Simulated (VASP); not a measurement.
A run of VASP 6.6.1 is set up as follows.

File POSCAR:

```
Cu2O
1.0
    4.1578427700      0.0000000000      0.0000000000
    0.0000000000      4.1578427700      0.0000000000
    0.0000000000      0.0000000000      4.1578427700
Cu O
4 2
Direct
    0.2500000000      0.2500000000      0.2500000000
    0.2500000000      0.7500000000      0.7500000000
    0.7500000000      0.7500000000      0.2500000000
    0.7500000000      0.2500000000      0.7500000000
    0.0000000000      0.0000000000      0.0000000000
    0.5000000000      0.5000000000      0.5000000000
```

File INCAR.step1:

```
SYSTEM = Cu2O
PREC = Accurate
ENCUT = 580
ISMEAR = -1
SIGMA = 0.02
LREAL = .False.
LASPH = .True.
NELM = 120
GGA = PE
ALGO = Normal
EDIFF = 1E-5
LWAVE = .True.
LCHARG = .False.
GGA_COMPAT = .False.
IBRION = 2
EDIFFG = -0.01
NELMIN = 4
NSW = 100
KPAR = 4
```

The input INCAR.step2:

```
SYSTEM = Cu2O
PREC = Accurate
ENCUT = 580
EDIFF = 1E-7
ISMEAR = -1
SIGMA = 0.02
LREAL = .False.
LASPH = .True.
NELM = 120
ALGO = Normal
ISIF = 2
LWAVE = .False.
LCHARG = .False.
METAGGA = R2SCAN
LMIXTAU = .True.
IBRION = 2
NSW = 50
EDIFFG = -0.01
ISTART = 1
GGA_COMPAT = .False.
NELMIN = 4
KPAR = 4
```

The input KPOINTS:

```
regular mesh
0
Gamma
  8 8 8
  0 0 0
```

Potentials or basis: VASP PAW PBE potentials, release 64 (Cu, O).

The run is started by

```console
$ cat potpaw_PBE.64/Cu/POTCAR potpaw_PBE.64/O/POTCAR > POTCAR
$ cp INCAR.step1 INCAR
$ mpirun -np 4 vasp_std > vasp.out
$ cp INCAR.step2 INCAR
$ mpirun -np 4 vasp_std > vasp.out
```

Problem. Estimate the band gap on the k mesh.

Solution. 0.94 eV.

Final structure:
```cif
data_structure
_symmetry_space_group_name_H-M 'P 1'
_symmetry_Int_Tables_number 1
_cell_length_a 4.1578
_cell_length_b 4.1578
_cell_length_c 4.1578
_cell_angle_alpha 90.000
_cell_angle_beta 90.000
_cell_angle_gamma 90.000
_cell_volume 71.88
loop_
_atom_site_label
_atom_site_type_symbol
_atom_site_fract_x
_atom_site_fract_y
_atom_site_fract_z
_atom_site_occupancy
Cu1 Cu 0.25000 0.25000 0.25000 1
Cu2 Cu 0.25000 0.75000 0.75000 1
Cu3 Cu 0.75000 0.75000 0.25000 1
Cu4 Cu 0.75000 0.25000 0.75000 1
O1 O 0.00000 0.00000 0.00000 1
O2 O 0.50000 0.50000 0.50000 1
```

Caveat: the relaxation stopped at its first step, so nothing moved; the PAW data sets were made with another functional, which shifts forces and pressure a little. r2SCAN opens gaps a little over a GGA but as a rule still falls short of measured ones.

A run of the r2SCAN relaxation behind this (6 atoms in its input) took 79 s (wall time) on 4 MPI ranks of Intel Xeon Platinum 8488C (Sapphire Rapids). The host was shared with other jobs.
